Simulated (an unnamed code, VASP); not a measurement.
# One calculation of NaHfO, two programs

```
CELL_PARAMETERS angstrom
4.09864 0.00000 0.00000
-2.04932 3.54952 0.00000
0.00000 0.00000 6.82002
ATOMIC_POSITIONS crystal
Na 0.00000 0.00000 0.50000
Na 0.00000 0.00000 0.00000
Hf 0.33333 0.66667 0.25000
Hf 0.66667 0.33333 0.75000
O 0.33333 0.66667 0.75000
O 0.66667 0.33333 0.25000
```

Change from the starting cell: species swapped into the DyZnGa type (P6_3/mmc, No. 194).

Alike in both runs: task single point; functional PBE; k mesh 6 × 6 × 4; occupations gaussian, width 0.1 eV; no spin polarisation.

```csv
,VASP,unnamed code
version,VASP 6.6.1,unnamed code
potentials or method,"VASP PAW PBE potentials, release 64 (Na_pv, Hf_pv, O)","scalar-relativistic, plane waves, PAW"
plane-wave cutoff (eV),520,420
valence electrons in the cell,46,82
```

|  | VASP | unnamed code | unnamed code less VASP |
| --- | --- | --- | --- |
| gap on the k mesh at the Fermi level (eV) | none | none | - |
| pressure (GPa) | -1.8 | -1.2 | +0.54 |
| traceless stress, the component that is largest in VASP (GPa) | 16.53 | 16.24 | -0.291 |

A gap of «none» marks a metal or a gap that the smearing closes. With one functional, cell and mesh, what is left measures potentials, basis and numerics. VASP's potentials hold 46 valence electrons a cell and the unnamed code's 82, so a difference there can come from the potentials and not from the codes.

Neither program's run includes spin-orbit coupling.

Time and hardware:

|  | VASP | unnamed code |
| --- | --- | --- |
| wall time | not given | 3 s |
| run on | 1 core | 1 thread |
| processor | Intel Xeon Platinum 8488C (Sapphire Rapids) | Intel Xeon Gold 6455B (Sapphire Rapids) |
| launch command | `mpirun -np 1 vasp_std > vasp.out` | `dft run input.yaml --threads 1 --pin off --max-ram 2560MiB --backend cpu --events-out ev --progress --plain --runs-dir out` |

Each run was timed once on a host shared with other jobs, which can slow it. A run may also have computed things that aren't shown. The unnamed code was a development build. These times show the scale of the cost.
